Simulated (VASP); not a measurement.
Here is a VASP 6.6.1 calculation.

File INCAR:

```
SYSTEM = Zr
PREC = Accurate
ENCUT = 520
EDIFF = 1E-7
ISMEAR = -1
SIGMA = 0.05
LREAL = .FALSE.
LASPH = .TRUE.
NELM = 80
ALGO = Normal
ISIF = 2
LWAVE = .FALSE.
LCHARG = .FALSE.
GGA = PE
NBANDS = 12
```

The input KPOINTS:

```
regular mesh
0
G
  16 16 16
  0 0 0
```

POSCAR

```
Zr
1.0
   -1.8167438380      1.8167438380      1.8167438380
    1.8167438380     -1.8167438380      1.8167438380
    1.8167438380      1.8167438380     -1.8167438380
Zr
1
Direct
    0.0000000000      0.0000000000      0.0000000000
```

Potentials or basis: VASP PAW PBE potentials, release 64 (Zr_sv).

Run with:

```bash
$ cat potpaw_PBE.64/Zr_sv/POTCAR > POTCAR
$ mpirun -np 1 vasp_std > vasp.out
```

Q: What does it give for the pressure?

A: -4.0 GPa.

Q: What does it give for the band gap on the k mesh?

A: Zero (band 6 reaches 9.49 eV, above the bottom of band 7 at 7.69 eV).

The PBE single point behind this took 35 s of wall time on one MPI rank of Intel Xeon Platinum 8375C (Ice Lake). The host was shared, so the time is rough.
